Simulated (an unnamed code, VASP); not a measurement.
One calculation of SiNi3, two programs

Contents of POSCAR:

```
SiNi3
1.0
    3.5886106083      0.0000000000      0.0000000000
    0.0000000000      3.5886106083      0.0000000000
    0.0000000000      0.0000000000      3.5886106083
Ni Si
3 1
Direct
    0.5000000000      0.5000000000      0.0000000000
    0.5000000000      0.0000000000      0.5000000000
    0.0000000000      0.5000000000      0.5000000000
    0.0000000000      0.0000000000      0.0000000000
```

Contents of INCAR.step1:

```
SYSTEM = SiNi3
PREC = Accurate ; ENCUT = 760
ISMEAR = -1 ; SIGMA = 0.05
LREAL = .FALSE. ; LASPH = .TRUE.
NELM = 200 ; ISPIN = 2
MAGMOM = 1 1 1 0 ; LMAXMIX = 4
NBANDS = 41 ; GGA = PE
ALGO = Normal ; EDIFF = 1E-5
LWAVE = .TRUE. ; LCHARG = .FALSE.
GGA_COMPAT = .FALSE.
```

File INCAR.step2:

```
SYSTEM = SiNi3
PREC = Accurate ; ENCUT = 760
EDIFF = 1E-6 ; ISMEAR = -1
SIGMA = 0.05 ; LREAL = .FALSE.
LASPH = .TRUE. ; NELM = 200
ALGO = Normal ; ISIF = 2
LWAVE = .FALSE. ; LCHARG = .FALSE.
ISPIN = 2 ; MAGMOM = 1 1 1 0
LORBIT = 11 ; LMAXMIX = 4
METAGGA = R2SCAN ; LMIXTAU = .TRUE.
NBANDS = 41 ; ISTART = 1
GGA_COMPAT = .FALSE.
```

File KPOINTS:

```
Automatic mesh
0
G
  8 8 8
  0 0 0
```

File input.yaml:

```yaml
crystal:
  lattice:
    - [3.5886106083, 0.0, 0.0]
    - [0.0, 3.5886106083, 0.0]
    - [0.0, 0.0, 3.5886106083]
  atoms:
    - { symbol: Ni, position: [0.5, 0.5, 0.0], spin: 1.0 }
    - { symbol: Ni, position: [0.5, 0.0, 0.5], spin: 1.0 }
    - { symbol: Ni, position: [0.0, 0.5, 0.5], spin: 1.0 }
    - { symbol: Si, position: [0.0, 0.0, 0.0] }
hamiltonian:
  xc: r2scan
  pseudopotentials: { kind: paw }
magnetization:
  spin_polarized: true
kpoints:
  mp_grid: { grid: [8, 8, 8] }
scf:
  occupations: { method: fermi_dirac, width: 0.05 }
output:
  forces: true
  stress: true
  eigenvalues: true
```

Alike in both runs: task single point; functional r2SCAN; k mesh 8 × 8 × 8; occupations fermi-dirac, width 0.05 eV; collinear spin.

|  | VASP | unnamed code |
| --- | --- | --- |
| version | VASP 6.6.1 | unnamed code |
| potentials or method | VASP PAW PBE potentials, release 64 (Ni_sv_GW, Si) | unnamed-code PAW |
| plane-wave cutoff (eV) | 760 | 500 |
| valence electrons in the cell | 58 | 58 |

```tsv
	VASP	unnamed code	unnamed code less VASP
gap on the k mesh at the Fermi level (eV)	none	none	-
pressure (GPa)	-20.1	-19.6	+0.42
net moment per atom (μB)	0.00	0.05	+0.046
size of the moment on the site where the two differ most (μB)	0.00	0.08	+0.076
```

VASP's potentials were made for PBE, not for r2SCAN. Site moments also hang on the region over which each program counts them. A gap of «none» marks a metal or a gap that the smearing closes. With one functional, cell and mesh, what is left measures potentials, basis and numerics.

Noted on the unnamed code's run: the magnetic or orbital state may not be the lowest.

Run times:

|  | VASP | unnamed code |
| --- | --- | --- |
| wall time | not given | 39 s |
| run on | 1 core | 1 thread |
| processor | Intel Xeon 6975P-C (Granite Rapids) | Intel Xeon at 2.3 GHz |
| launch command | `mpirun -np 1 vasp_std > vasp.out` | `dft run input.yaml --threads 1 --pin off --max-ram 3584MiB --backend cpu --events-out ev --progress --plain --runs-dir out` |

Each time is that of a single run on a host shared with other jobs, which can slow it. A time includes anything else that the run computed. The unnamed code was a development build. These times show the scale of the cost.
